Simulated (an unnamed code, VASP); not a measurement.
**One calculation of C, two programs**

INCAR

```
SYSTEM = C
PREC = Accurate
ENCUT = 520
EDIFF = 1E-8
ISMEAR = -1
SIGMA = 0.08
LREAL = .FALSE.
LASPH = .TRUE.
NELM = 100
ALGO = Normal
ISIF = 2
LWAVE = .FALSE.
LCHARG = .FALSE.
GGA = PE
LEFG = .TRUE.
NBANDS = 11
```

File KPOINTS:

```
regular mesh
0
G
  20 20 20
  0 0 0
```

POSCAR

```
C
1.0
   -0.0178340000      1.7744830000      1.7744830000
    1.7744830000     -0.0178340000      1.7744830000
    1.7744830000      1.7744830000     -0.0178340000
C
2
Direct
    0.5000000000      0.5000000000      0.5000000000
    0.7500000000      0.7500000000      0.7500000000
```

Input for the unnamed code:

```yaml
crystal:
  lattice:
    - [-0.017834, 1.774483, 1.774483]
    - [1.774483, -0.017834, 1.774483]
    - [1.774483, 1.774483, -0.017834]
  atoms:
    - { symbol: C, position: [0.5, 0.5, 0.5] }
    - { symbol: C, position: [0.75, 0.75, 0.75] }
kpoints:
  mp_grid: { grid: [20, 20, 20] }
scf:
  occupations: { method: fermi_dirac, width: 0.08 }
hamiltonian:
  xc: pbe
  pseudopotentials: { kind: all_electron, datasets: crystal }
output:
  forces: true
  stress: true
  eigenvalues: true
  efg: { contact_densities: true }
```

Change from the starting cell: equal xy, yz and zx shear strains of -1 %, crystal datasets.

Alike in both runs: task electric field gradients; functional PBE; k mesh 20 × 20 × 20; occupations fermi-dirac, width 0.08 eV; no spin polarisation.

|  | VASP | unnamed code |
| --- | --- | --- |
| version | VASP 6.6.1 | unnamed code |
| potentials or method | VASP PAW PBE potentials, release 64 (C), cutoff 520 eV | all-electron PAW with datasets made for the crystal, scalar-relativistic |

```tsv
	VASP	unnamed code	unnamed code less VASP
gap on the k mesh at the Fermi level (eV)	4.12	4.13	+0.009
pressure (GPa)	2.6	1.9	-0.70
traceless stress, the component that is largest in VASP (GPa)	5.77	5.74	-0.030
rms of the force components (eV/Å)	0.040	0.037	-0.0028
size of Vzz on the site where it differs most (V/Å²)	2.2	2.1	-0.16
```

Atom by atom the forces differ by 0.003 eV/Å (rms over components). The unnamed code ran all-electron here, and VASP with PAW potentials.

How long it took:

|  | unnamed code | VASP |
| --- | --- | --- |
| wall time | 17 s | not given |
| run on | 1 thread | 1 core |
| processor | Intel Xeon 6975P-C (Granite Rapids) | Intel Xeon Platinum 8488C (Sapphire Rapids) |
| launch command | `dft run input.yaml --threads 1 --pin off --max-ram 3072MiB --backend cpu --events-out ev --progress --plain --runs-dir out` | `mpirun -np 1 vasp_std > vasp.out` |

Each time is that of a single run on a host shared with other jobs, which can slow it. A time includes anything else that the run computed. The unnamed code was a development build.
